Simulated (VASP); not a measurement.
# BaTiO3 (Pm-3m) in VASP: single point with PBE

Aim: the single point of BaTiO3 with PBE.

All numbers are computed with VASP 6.6.1; they aren't measurements. Logs are shortened: lines on timing, memory, paths and dates and some standing lists are left out, and cuts for length are marked.

## (1) The cell of the first run

The structure is cubic, space group Pm-3m (No. 221). The conventional cell has a = 4.019 Å, b = 4.019 Å, c = 4.019 Å, α = 90.00°, β = 90.00°, γ = 90.00°. Within 3.7 Å of Ba (site symmetry m-3m) lie 12 O at 2.84 Å and 8 Ti at 3.48 Å. Within 2.7 Å of Ti (site symmetry m-3m) lie 6 O at 2.01 Å. Within 2.7 Å of O (site symmetry 4/mmm) lie 2 Ti at 2.01 Å.

## (2) Single point, PBE

INCAR reads:

```
SYSTEM = BaTiO3
PREC = Accurate ; ENCUT = 1340
EDIFF = 1E-6 ; ISMEAR = 0
SIGMA = 0.02 ; LREAL = .FALSE.
LASPH = .TRUE. ; NELM = 120
ALGO = Normal ; ISIF = 2
LWAVE = .FALSE. ; LCHARG = .FALSE.
GGA = PE ; NBANDS = 28
GGA_COMPAT = .FALSE.
```

KPOINTS reads:

```
regular mesh
0
G
  8 8 8
  0 0 0
```

POSCAR reads:

```
BaTiO3
1.0
    4.0194532082      0.0000000000      0.0000000000
    0.0000000000      4.0194532082      0.0000000000
    0.0000000000      0.0000000000      4.0194532082
Ba Ti O
1 1 3
Direct
    0.0000000000      0.0000000000      0.0000000000
    0.5000000000      0.5000000000      0.5000000000
    0.5000000000      0.5000000000      0.0000000000
    0.0000000000      0.5000000000      0.5000000000
    0.5000000000      0.0000000000      0.5000000000
```

Potentials or basis: VASP PAW PBE potentials, release 64 (Ba_sv, Ti_sv, O_h).

Started as:

```sh
$ cat potpaw_PBE.64/Ba_sv/POTCAR potpaw_PBE.64/Ti_sv/POTCAR potpaw_PBE.64/O_h/POTCAR > POTCAR
$ mpirun -np 1 vasp_std > vasp.out
```

OUTCAR:

```text
SYSTEM = BaTiO3
   PREC = Accurate
   ENCUT = 1340
   EDIFF = 1E-6
   ISMEAR = 0
   LREAL = .FALSE.
   LASPH = .TRUE.
   NELM = 120
   ISIF = 2
   GGA = PE

 ion  position               nearest neighbor table
   1  0.000  0.000  0.000-   3 2.84   4 2.84   5 2.84   4 2.84   5 2.84   3 2.84   4 2.84   4 2.84
                             3 2.84   5 2.84   5 2.84   3 2.84   2 3.48   2 3.48   2 3.48   2 3.48
   2  0.500  0.500  0.500-   3 2.01   4 2.01   5 2.01   3 2.01   5 2.01   4 2.01   1 3.48   1 3.48
                             1 3.48   1 3.48   1 3.48   1 3.48   1 3.48   1 3.48
   3  0.500  0.500  0.000-   2 2.01   2 2.01   1 2.84   1 2.84   1 2.84   1 2.84
   4  0.000  0.500  0.500-   2 2.01   2 2.01   1 2.84   1 2.84   1 2.84   1 2.84
   5  0.500  0.000  0.500-   2 2.01   2 2.01   1 2.84   1 2.84   1 2.84   1 2.84

  LATTYP: Found a simple cubic cell.
 ALAT       =     4.0194532082

  Lattice vectors:

 A1 = (   4.0194532082,   0.0000000000,   0.0000000000)
 A2 = (   0.0000000000,   4.0194532082,   0.0000000000)
 A3 = (   0.0000000000,   0.0000000000,   4.0194532082)

Analysis of symmetry for initial positions (statically):
=====================================================================
 Subroutine PRICEL returns:
 Original cell was already a primitive cell.

 Routine SETGRP: Setting up the symmetry group for a
 simple cubic supercell.

 Subroutine GETGRP returns: Found 48 space group operations
 (whereof 48 operations were pure point group operations)
 out of a pool of 48 trial point group operations.

The static configuration has the point symmetry O_h .

Analysis of symmetry for dynamics (positions and initial velocities):
=====================================================================
 Subroutine PRICEL returns:
 Original cell was already a primitive cell.

 Routine SETGRP: Setting up the symmetry group for a
 simple cubic supercell.

 Subroutine GETGRP returns: Found 48 space group operations
 (whereof 48 operations were pure point group operations)
 out of a pool of 48 trial point group operations.

The dynamic configuration has the point symmetry O_h .

 Subroutine INISYM returns: Found 48 space group operations
 (whereof 48 operations are pure point group operations),
 and found     1 'primitive' translations

----------------------------------------------------------------------------------------

[... 99 lines left out ...]
   LREAL  =      F    real-space projection
   EDIFFG = 0.1E-04   stopping-criterion for IOM
   NSW    =      0    number of steps for IOM
   IBRION =     -1    ionic relax: 0-MD 1-quasi-New 2-CG
   NFREE  =      0    steps in history (QN), initial steepest desc. (CG)
   ISIF   =      2    stress and relaxation
   ISYM   =      2    0-nonsym 1-usesym 2-fastsym
   POTIM  = 0.5000    time-step for ionic-motion
   TEBEG  =    0.0;   TEEND  =   0.0 temperature during run
   PSTRESS=    0.0 pullay stress
   NELECT =      40.0000    total number of electrons
   NUPDOWN=      -1.0000    fix difference up-down
   EMIN   =  10.00;   EMAX   =-10.00  energy-range for DOS
   EFERMI =   0.00;   METHOD = LEGACY
   ISMEAR =     0;   SIGMA  =   0.02  broadening in eV -4-tet -1-fermi 0-gaus
   EFERMI_NEDOS =   21; number of points for ismear=-14 and -15
   IALGO  =     38    algorithm
   IMIX   =      4    mixing-type and parameters
     AMIX     =   0.40;   BMIX     =  1.00
     AMIX_MAG =   1.60;   BMIX_MAG =  1.00
  volume/ion in A,a.u.               =      12.99        87.65
  Fermi-wavevector in a.u.,A,eV,Ry     =   1.392925  2.632247 26.398583  1.940241
  Thomas-Fermi vector in A             =   2.516621
   LORBIT       =      0    0 simple, 1 ext, 2 COOP (PROOUT), +10 PAW based schemes
   GGA     = PE    functional components
   LHFCALC =     F    Hartree Fock is set to
   AEXX    =    0.0000 exact exchange contribution
   IVDW    =     0    specifies the selected vdW correction
   LEPSILON=     F    determine dielectric tensor
   LRPA    =     F    only Hartree local field effects (RPA)
 non-spin polarized calculation
 Gauss-broadening in eV      SIGMA  =   0.02
  energy-cutoff  :     1340.00
  volume of cell :       64.94
 maximum number of plane-waves:      7264
 NGX is ok and might be reduce to    48
   NGX = 23   NGY = 23   NGZ = 23

 number of electron      39.9999999 magnetization

 Free energy of the ion-electron system (eV)
  ---------------------------------------------------
  ext. energy  EPLUGINS =         0.00000000
  ---------------------------------------------------
  free energy    TOTEN  =       -40.00876744 eV

  energy without entropy =      -40.00876744  energy(sigma->0) =      -40.00876744

 E-fermi :   4.3337     XC(G=0): -11.1969

 val. band max:        4.0874686178   @ k =   0.5000   0.5000   0.5000
 cond. band min:       5.8111902391   @ k =   0.0000   0.0000   0.0000
 fundamental gap:      1.7237216214
 Fermi energy:         4.3336517755

 k-point     1 :       0.0000    0.0000    0.0000
  band No.  band energies     occupation
      1     -52.6014      2.00000
      2     -28.8053      2.00000
      3     -28.8053      2.00000
      4     -28.8053      2.00000
      5     -20.7506      2.00000
      6     -12.7720      2.00000
[... 733 lines left out ...]
     27      12.2202      0.00000
     28      13.0144      0.00000

 [... further k-points ...]

------------------------ aborting loop because EDIFF is reached ----------------------------------------

  FORCE on cell =-STRESS in cart. coord.  units (eV):
  Direction    XX          YY          ZZ          XY          YZ          ZX
  --------------------------------------------------------------------------------------
  -------------------------------------------------------------------------------------
  Total        0.6131803      0.6131803      0.6131803      0.0000000      0.0000000      0.0000000
  in kB       15.1285688     15.1285688     15.1285688      0.0000000      0.0000000      0.0000000
  external PRESSURE =      15.1285688 kB  Pullay stress =       0.0000000 kB

 VOLUME and BASIS-vectors are now :
 -----------------------------------------------------------------------------
  energy-cutoff  :     1340.00
  volume of cell :       64.94
      direct lattice vectors                 reciprocal lattice vectors
     4.019453208  0.000000000  0.000000000     0.248790059  0.000000000  0.000000000
     0.000000000  4.019453208  0.000000000     0.000000000  0.248790059  0.000000000
     0.000000000  0.000000000  4.019453208     0.000000000  0.000000000  0.248790059

 POSITION                                       TOTAL-FORCE (eV/Angst)
 -----------------------------------------------------------------------------------
      0.00000      0.00000      0.00000         0.000000      0.000000      0.000000
      2.00973      2.00973      2.00973         0.000000      0.000000      0.000000
      2.00973      2.00973      0.00000         0.000000      0.000000      0.000000
      0.00000      2.00973      2.00973         0.000000      0.000000      0.000000
      2.00973      0.00000      2.00973         0.000000      0.000000      0.000000
 -----------------------------------------------------------------------------------
    total drift:                                0.000000     -0.000000     -0.000000

  FREE ENERGIE OF THE ION-ELECTRON SYSTEM (eV)
  ---------------------------------------------------
  free  energy   TOTEN  =       -40.0087674359 eV

  energy  without entropy=      -40.0087674359  energy(sigma->0) =      -40.00876744
```

OSZICAR:

```text
N       E                     dE             d eps       ncg     rms          rms(c)
DAV:   1     0.668469800255E+03    0.66847E+03   -0.35716E+04  1960   0.310E+03
DAV:   2     0.789233540970E+02   -0.58955E+03   -0.56344E+03  2004   0.646E+02
DAV:   3    -0.425510652190E+02   -0.12147E+03   -0.11271E+03  2988   0.213E+02
DAV:   4    -0.506747152879E+02   -0.81237E+01   -0.80925E+01  2592   0.540E+01
DAV:   5    -0.510241895510E+02   -0.34947E+00   -0.34916E+00  3104   0.105E+01    0.229E+01
DAV:   6    -0.401309074974E+02    0.10893E+02   -0.56240E+01  2888   0.652E+01    0.988E+00
DAV:   7    -0.401812304930E+02   -0.50323E-01   -0.10690E+01  2676   0.229E+01    0.660E+00
DAV:   8    -0.400228975821E+02    0.15833E+00   -0.65303E-01  2380   0.664E+00    0.386E+00
DAV:   9    -0.400384449585E+02   -0.15547E-01   -0.46096E-01  2864   0.629E+00    0.168E+00
DAV:  10    -0.400161511179E+02    0.22294E-01   -0.18963E-01  2336   0.429E+00    0.754E-01
DAV:  11    -0.400095070091E+02    0.66441E-02   -0.33296E-02  2464   0.115E+00    0.316E-01
DAV:  12    -0.400090066036E+02    0.50041E-03   -0.75802E-03  2400   0.848E-01    0.129E-01
DAV:  13    -0.400088219937E+02    0.18461E-03   -0.59763E-04  2444   0.258E-01    0.678E-02
DAV:  14    -0.400087655473E+02    0.56446E-04   -0.13384E-04  3052   0.109E-01    0.126E-02
DAV:  15    -0.400087674092E+02   -0.18618E-05   -0.22841E-05  2544   0.381E-02    0.759E-03
DAV:  16    -0.400087674359E+02   -0.26754E-07   -0.20966E-06  1992   0.143E-02
   1 F= -.40008767E+02 E0= -.40008767E+02  d E =-.104236E-69
```

It took 3.4 min on 1 thread of AMD EPYC 7R43 (Zen 3), shared host; peak memory 0.46 GiB.

Results:

```yaml
Free_energy: -40.0088 eV
Pressure: 1.5 GPa
Band_gap_on_the_k_mesh: 1.72 eV (least direct gap 1.88 eV)
```

Levels at points of the mesh, in eV from the valence-band top:
| k point | band 17 | band 18 | band 19 | band 20 | band 21 | band 22 | band 23 | band 24 |
| --- | --- | --- | --- | --- | --- | --- | --- | --- |
| (0.00, 0.00, 0.00) | -1.07 | -0.16 | -0.16 | -0.16 | 1.72 | 1.72 | 1.72 | 3.82 |
| (0.50, 0.00, 0.00) | -1.81 | -1.81 | -0.71 | -0.71 | 1.88 | 3.42 | 3.42 | 3.83 |
| (0.50, 0.50, 0.00) | -1.72 | -0.88 | -0.88 | -0.09 | 3.43 | 3.43 | 3.84 | 4.66 |
| (0.50, 0.50, 0.50) | -2.41 | 0.00 | 0.00 | 0.00 | 4.08 | 4.08 | 4.08 | 6.67 |

Caveat: spin-orbit coupling is left out, which moves the levels of the heavy elements. A k mesh can miss the band edges.
